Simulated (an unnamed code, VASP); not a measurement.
**One calculation of TaMo2Au2, two programs**

```
Ta Mo Au
1.0
    -2.17533    2.17533    4.98519
     2.17533   -2.17533    4.98519
     2.17533    2.17533   -4.98519
Ta Mo Au
1 2 2
Direct
  0.00000 0.00000 0.00000
  0.61500 0.61500 0.00000
  0.38500 0.38500 0.00000
  0.75000 0.25000 0.50000
  0.25000 0.75000 0.50000
```

Change from the starting cell: species swapped into the YbSi2Au2 type (I4/mmm, No. 139).

Alike in both runs: task single point; functional PBE; k mesh 6 × 6 × 6; occupations gaussian, width 0.1 eV; no spin polarisation.

```csv
,VASP,unnamed code
version,VASP 6.6.1,unnamed code
potentials or method,"VASP PAW PBE potentials, release 64 (Ta_pv, Mo_sv, Au)","scalar-relativistic, plane waves, PAW"
plane-wave cutoff (eV),520,420
valence electrons in the cell,61,79
```

|  | VASP | unnamed code | unnamed code less VASP |
| --- | --- | --- | --- |
| gap on the k mesh at the Fermi level (eV) | none | none | - |
| pressure (GPa) | 5.2 | 5.1 | -0.08 |
| traceless stress, the component that is largest in VASP (GPa) | -0.26 | -0.58 | -0.317 |
| rms of the force components (eV/Å) | 1.319 | 1.363 | +0.0442 |

Atom by atom the forces differ by 0.044 eV/Å (rms over components). A gap of «none» marks a metal or a gap that the smearing closes. The functional is the same, so the differences come from potentials, cutoffs and numerics. VASP's potentials hold 61 valence electrons a cell and the unnamed code's 79, so a difference there can come from the potentials and not from the codes.

Spin-orbit coupling is off throughout.

Cost of the runs:

|  | VASP | unnamed code |
| --- | --- | --- |
| wall time | not given | 14 s |
| run on | 1 core | 1 thread |
| processor | Intel Xeon Platinum 8559C (Emerald Rapids) | Arm Neoverse N1 |
| launch command | `mpirun -np 1 vasp_std > vasp.out` | `dft run input.yaml --threads 1 --pin off --max-ram 2560MiB --backend cpu --events-out ev --progress --plain --runs-dir out` |

Each time is that of a single run on a shared host, so it is rough. A run may also have computed things that aren't shown. The unnamed code was a development build.
